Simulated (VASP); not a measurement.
# CoSi2 (fluorite type) (Fm-3m) in VASP: a series of runs

Runs on CoSi2 (fluorite type). Level: PBEsol. Tasks: single point.

All numbers are computed with VASP 6.6.1; they aren't measurements. Logs are shortened: lines on timing, memory, paths and dates and some standing lists are left out, and cuts for length are marked.

## 1. The cell of the first run

It takes space group Fm-3m (No. 225, cubic). The conventional cell has a = 4.530 Å, b = 4.530 Å, c = 4.530 Å, α = 90.00°, β = 90.00°, γ = 90.00°. Co (site symmetry m-3m) has 8 Si at 1.96 Å within 2.6 Å. Within 2.6 Å of Si (site symmetry -43m) lie 4 Co at 1.96 Å and 6 Si at 2.26 Å.

## 2. Single point, PBEsol (7.75 Å³/atom)

INCAR

```
SYSTEM = CoSi2
PREC = Accurate ; ENCUT = 600
EDIFF = 1E-6 ; ISMEAR = -1
SIGMA = 0.1 ; LREAL = .False.
LASPH = .True. ; NELM = 120
ALGO = Normal ; ISIF = 2
LWAVE = .False. ; LCHARG = .True.
GGA = PS ; LELF = .True.
LVHAR = .True. ; NBANDS = 16
GGA_COMPAT = .False.
```

KPOINTS

```
Automatic mesh
0
Gamma
  11 11 11
  0 0 0
```

POSCAR

```
CoSi2
1.0
    0.0000000000      2.2649688832      2.2649688832
    2.2649688832      0.0000000000      2.2649688832
    2.2649688832      2.2649688832      0.0000000000
Co Si
1 2
Direct
    0.0000000000      0.0000000000      0.0000000000
    0.2500000000      0.2500000000      0.2500000000
    0.7500000000      0.7500000000      0.7500000000
```

Potentials or basis: VASP PAW PBE potentials, release 64 (Co, Si).

Started as:

```
> cat potpaw_PBE.64/Co/POTCAR potpaw_PBE.64/Si/POTCAR > POTCAR
> mpirun -np 1 vasp_std > vasp.out
```

OUTCAR:

```text
SYSTEM = CoSi2
   PREC = Accurate
   ENCUT = 600
   EDIFF = 1E-6
   ISMEAR = -1
   LREAL = .False.
   LASPH = .True.
   NELM = 120
   ISIF = 2
   GGA = PS

 ion  position               nearest neighbor table
   1  0.000  0.000  0.000-   3 1.96   3 1.96   3 1.96   2 1.96   3 1.96   2 1.96   2 1.96   2 1.96

   2  0.250  0.250  0.250-   1 1.96   1 1.96   1 1.96   1 1.96   3 2.26   3 2.26   3 2.26   3 2.26
                             3 2.26   3 2.26
   3  0.750  0.750  0.750-   1 1.96   1 1.96   1 1.96   1 1.96   2 2.26   2 2.26   2 2.26   2 2.26
                             2 2.26   2 2.26

  LATTYP: Found a face centered cubic cell.
 ALAT       =     4.5299377664

  Lattice vectors:

 A1 = (   0.0000000000,   2.2649688832,   2.2649688832)
 A2 = (   2.2649688832,   0.0000000000,   2.2649688832)
 A3 = (   2.2649688832,   2.2649688832,   0.0000000000)

Analysis of symmetry for initial positions (statically):
=====================================================================
 Subroutine PRICEL returns:
 Original cell was already a primitive cell.

 Routine SETGRP: Setting up the symmetry group for a
 face centered cubic supercell.

 Subroutine GETGRP returns: Found 48 space group operations
 (whereof 48 operations were pure point group operations)
 out of a pool of 48 trial point group operations.

The static configuration has the point symmetry O_h .

Analysis of symmetry for dynamics (positions and initial velocities):
=====================================================================
 Subroutine PRICEL returns:
 Original cell was already a primitive cell.

 Routine SETGRP: Setting up the symmetry group for a
 face centered cubic supercell.

 Subroutine GETGRP returns: Found 48 space group operations
 (whereof 48 operations were pure point group operations)
 out of a pool of 48 trial point group operations.

The dynamic configuration has the point symmetry O_h .

 Subroutine INISYM returns: Found 48 space group operations
 (whereof 48 operations are pure point group operations),
 and found     1 'primitive' translations

----------------------------------------------------------------------------------------

                                     Primitive cell

  volume of cell :      23.2390

  direct lattice vectors                    reciprocal lattice vectors
     0.000000000  2.264968883  2.264968883    -0.220753585  0.220753585  0.220753585
[... 82 lines left out ...]
   ISPIN  =      1    spin polarized calculation?
   LNONCOLLINEAR =      F non collinear calculations
   LSORBIT =      F    spin-orbit coupling
   LASPH  =      T    aspherical Exc in radial PAW
   ENCUT  =  600.0 eV  44.10 Ry    6.64 a.u.   6.40  6.40  6.40*2*pi/ulx,y,z
   NELM   =    120;   NELMIN=  2; NELMDL= -5     # of ELM steps
   EDIFF  = 0.1E-05   stopping-criterion for ELM
   LREAL  =      F    real-space projection
   EDIFFG = 0.1E-04   stopping-criterion for IOM
   NSW    =      0    number of steps for IOM
   IBRION =     -1    ionic relax: 0-MD 1-quasi-New 2-CG
   NFREE  =      0    steps in history (QN), initial steepest desc. (CG)
   ISIF   =      2    stress and relaxation
   ISYM   =      2    0-nonsym 1-usesym 2-fastsym
   POTIM  = 0.5000    time-step for ionic-motion
   TEBEG  =    0.0;   TEEND  =   0.0 temperature during run
   PSTRESS=    0.0 pullay stress
   NELECT =      17.0000    total number of electrons
   NUPDOWN=      -1.0000    fix difference up-down
   EMIN   =  10.00;   EMAX   =-10.00  energy-range for DOS
   EFERMI =   0.00;   METHOD = LEGACY
   ISMEAR =    -1;   SIGMA  =   0.10  broadening in eV -4-tet -1-fermi 0-gaus
   EFERMI_NEDOS =   21; number of points for ismear=-14 and -15
   IALGO  =     38    algorithm
   IMIX   =      4    mixing-type and parameters
     AMIX     =   0.40;   BMIX     =  1.00
     AMIX_MAG =   1.60;   BMIX_MAG =  1.00
  volume/ion in A,a.u.               =       7.75        52.27
  Fermi-wavevector in a.u.,A,eV,Ry     =   1.475091  2.787518 29.604840  2.175894
  Thomas-Fermi vector in A             =   2.589783
   LORBIT       =      0    0 simple, 1 ext, 2 COOP (PROOUT), +10 PAW based schemes
   GGA     = PS    functional components
   LHFCALC =     F    Hartree Fock is set to
   AEXX    =    0.0000 exact exchange contribution
   IVDW    =     0    specifies the selected vdW correction
   LEPSILON=     F    determine dielectric tensor
   LRPA    =     F    only Hartree local field effects (RPA)
 non-spin polarized calculation
  energy-cutoff  :      600.00
  volume of cell :       23.24
 maximum number of plane-waves:       788
 NGX is ok and might be reduce to    28
   NGX = 13   NGY = 13   NGZ = 13

 number of electron      17.0000001 magnetization

 Free energy of the ion-electron system (eV)
  ---------------------------------------------------
  ext. energy  EPLUGINS =         0.00000000
  ---------------------------------------------------
  free energy    TOTEN  =       -13.36408418 eV

  energy without entropy =      -13.34802611  energy(sigma->0) =      -13.35605515

 E-fermi :  18.5426     XC(G=0): -14.3405

 val. band max:       18.3575097286   @ k =  -0.3636   0.1818   0.0000
 cond. band min:      18.5909929388   @ k =   0.2727   0.1818   0.0909
 fundamental gap:      0.2334832102
 Fermi energy:        18.5425683431

 k-point     1 :       0.0000    0.0000    0.0000
  band No.  band energies     occupation
      1       0.8458      2.00000
      2      11.4552      2.00000
      3      11.4552      2.00000
      4      11.4552      2.00000
      5      14.0454      2.00000
      6      14.0454      2.00000
[... 433 lines left out ...]
      3      11.1143      2.00000
      4      12.2952      2.00000
      5      13.1714      2.00000
      6      14.4970      2.00000
[... 8 lines left out ...]
     15      29.6453      0.00000
     16      30.8889      0.00000

 [... further k-points ...]
[... 5 lines left out ...]
  --------------------------------------------------------------------------------------
  -------------------------------------------------------------------------------------
  Total       37.6991350     37.6991350     37.6991350      0.0000000      0.0000000     -0.0000000
  in kB     2599.1135467   2599.1135467   2599.1135467      0.0000000      0.0000000     -0.0000000
  external PRESSURE =    2599.1135467 kB  Pullay stress =       0.0000000 kB

 VOLUME and BASIS-vectors are now :
 -----------------------------------------------------------------------------
  energy-cutoff  :      600.00
  volume of cell :       23.24
      direct lattice vectors                 reciprocal lattice vectors
     0.000000000  2.264968883  2.264968883    -0.220753585  0.220753585  0.220753585
     2.264968883  0.000000000  2.264968883     0.220753585 -0.220753585  0.220753585
     2.264968883  2.264968883  0.000000000     0.220753585  0.220753585 -0.220753585

 POSITION                                       TOTAL-FORCE (eV/Angst)
 -----------------------------------------------------------------------------------
      0.00000      0.00000      0.00000        -0.000000      0.000000     -0.000000
      1.13248      1.13248      1.13248        -0.000000     -0.000000     -0.000000
      3.39745      3.39745      3.39745         0.000000      0.000000      0.000000
 -----------------------------------------------------------------------------------
    total drift:                               -0.000000     -0.000000      0.000000

  FREE ENERGIE OF THE ION-ELECTRON SYSTEM (eV)
  ---------------------------------------------------
  free  energy   TOTEN  =       -13.3640841825 eV

  energy  without entropy=      -13.3480261133  energy(sigma->0) =      -13.35605515
```

It took 33 s on 1 thread of Intel Xeon 8259CL, shared host; peak memory 0.17 GiB.

Results:

| Quantity | Value |
| --- | --- |
| Free energy | -13.3641 eV |
| Pressure | 259.9 GPa |
| Band gap on the k mesh | zero (an odd number of electrons rules out a gap without spin polarisation) |

Caveat: the cell stands under pressure; the PAW data sets were made with another functional, which shifts forces and pressure a little; the run has no spin polarisation. Spin polarisation is off, so any magnetic state and its effect on volume and gap are missing.

## 3. Single point, PBEsol (7.75 Å³/atom)

INCAR

```
ALGO = Normal
EDIFF = 1E-6
ENCUT = 600
GGA = PS
GGA_COMPAT = F
ISIF = 2
ISMEAR = -1
LASPH = T
LCHARG = F
LREAL = F
LWAVE = F
NBANDS = 16
NELM = 120
PREC = Accurate
SIGMA = 0.1
```

KPOINTS

```
k-points
0
Gamma
  11 11 11
```

POSCAR is that of step 2.

Potentials or basis: VASP PAW PBE potentials, release 64 (Co, Si).

Started as:

```
> cat potpaw_PBE.64/Co/POTCAR potpaw_PBE.64/Si/POTCAR > POTCAR
> mpirun -np 1 vasp_std > vasp.out
```

Wall time 33 s (1 thread of Intel Xeon 8259CL, shared host); peak memory 0.17 GiB.

The run converged. Its results:

```
Free energy            : -13.3641 eV
Pressure               : 259.9 GPa
Band gap on the k mesh : zero (an odd number of electrons rules out a gap without spin polarisation)
```

Levels at points of the mesh, in eV from the Fermi level:
| k point | band 5 | band 6 | band 7 | band 8 | band 9 | band 10 | band 11 | band 12 | band 13 | band 14 |
| --- | --- | --- | --- | --- | --- | --- | --- | --- | --- | --- |
| (0.00, 0.00, 0.00) | -4.50 | -4.50 | 3.13 | 3.13 | 3.13 | 5.93 | 5.93 | 5.93 | 7.26 | 8.71 |

Caveat: the cell stands under pressure; the PAW data sets were made with another functional, which shifts forces and pressure a little; the run has no spin polarisation. Spin polarisation is off, so any magnetic state and its effect on volume and gap are missing.

## 4. Single point, PBEsol (9.00 Å³/atom)

This run uses another cell than the first one, of 9.00 Å³/atom.

INCAR

```
SYSTEM = CoSi2
PREC     = Accurate       ! precision mode
ENCUT    = 600            ! plane-wave cutoff, eV
EDIFF    = 1E-6           ! SCF threshold, eV
ISMEAR   = -1             ! smearing method
SIGMA    = 0.1            ! smearing width, eV
LREAL    = .FALSE.        ! projectors in reciprocal space
LASPH    = .TRUE.         ! aspherical terms in the spheres
NELM     = 120            ! most SCF steps
ALGO     = Normal         ! electronic algorithm
ISIF     = 2              ! what is computed and relaxed
LWAVE    = .FALSE.        ! write WAVECAR
LCHARG   = .FALSE.        ! write CHGCAR
GGA      = PS             ! functional
NBANDS   = 16             ! bands
GGA_COMPAT= .FALSE.
```

KPOINTS

```
Automatic mesh
0
G
  11 11 11
  0 0 0
```

POSCAR

```
CoSi2
1.0
    0.0000000000      2.3807246879      2.3807246879
    2.3807246879      0.0000000000      2.3807246879
    2.3807246879      2.3807246879      0.0000000000
Co Si
1 2
Direct
    0.0000000000      0.0000000000      0.0000000000
    0.2500000000      0.2500000000      0.2500000000
    0.7500000000      0.7500000000      0.7500000000
```

Started as:

```
> cat potpaw_PBE.64/Co/POTCAR potpaw_PBE.64/Si/POTCAR > POTCAR
> mpirun -np 1 vasp_std > vasp.out
```

It took 43 s on 1 thread of Intel Xeon 8259CL, shared host; peak memory 0.17 GiB.

It converged, with:

```
Free energy            : -17.7823 eV
Pressure               : 130.9 GPa
Band gap on the k mesh : zero (an odd number of electrons rules out a gap without spin polarisation)
```

Levels at points of the mesh, in eV from the Fermi level:
```csv
k point,band 7,band 8,band 9,band 10,band 11,band 12
"(0.00, 0.00, 0.00)",3.32,3.32,3.32,4.99,5.08,5.08
```

Caveat: the cell stands under pressure; the PAW data sets were made with another functional, which shifts forces and pressure a little; the run has no spin polarisation. Spin polarisation is off, so any magnetic state and its effect on volume and gap are missing.
